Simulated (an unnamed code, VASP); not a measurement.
One calculation of GaP, two programs

```xyz
2
Lattice="0.0449 2.7271 2.7271 2.7271 0.0449 2.7271 2.7271 2.7271 0.0449" Properties=species:S:1:pos:R:3 pbc="T T T"
Ga    0.0061    0.0061    0.0061
P     1.3687    1.3687    1.3687
```

Change from the starting cell: strained cell.

Alike in both runs: functional LDA; k mesh 9 × 9 × 9; occupations gaussian, width 0.02 eV; no spin polarisation.

The unnamed code relaxed the structure, and its values are those at the end. VASP's run is a single point on that final structure, the one shown.

|  | VASP | unnamed code |
| --- | --- | --- |
| version | VASP 6.6.1 | unnamed code |
| potentials or method | VASP PAW LDA potentials, release 64 (Ga_d, P), cutoff 500 eV | scalar-relativistic, plane waves, PAW |
| valence electrons in the cell | 18 | 18 |

The unnamed code gave:

```
gap on the k mesh at the Fermi level (eV) : 1.30
least direct gap on the mesh (eV)         : 1.69
pressure (GPa)                            : -0.9
```

Problem. Estimate VASP's values.

Solution. gap on the k mesh at the Fermi level (eV): 1.30; least direct gap on the mesh (eV): 1.72; pressure (GPa): -0.8.

LDA's correlation is that of Perdew and Zunger in VASP and of Perdew and Wang (1992) in the unnamed code. The unnamed code's warnings: stress scf threshold loose.

Time and hardware:

|  | unnamed code | VASP |
| --- | --- | --- |
| wall time | 6.7 s | not given |
| run on | 4 threads | 1 core |
| processor | Intel Xeon Platinum 8259CL (Skylake/Cascade Lake) | Intel Xeon 8259CL |
| launch command | `dft run input.yaml --threads 4 --pin off --max-ram 8192MiB --backend cpu --events-out ev --progress --plain --runs-dir out` | `mpirun -np 1 vasp_std > vasp.out` |

Each time is that of a single run on a host shared with other jobs, which can slow it. The unnamed code's time covers its whole relaxation, of 4 steps. The unnamed code was a development build.
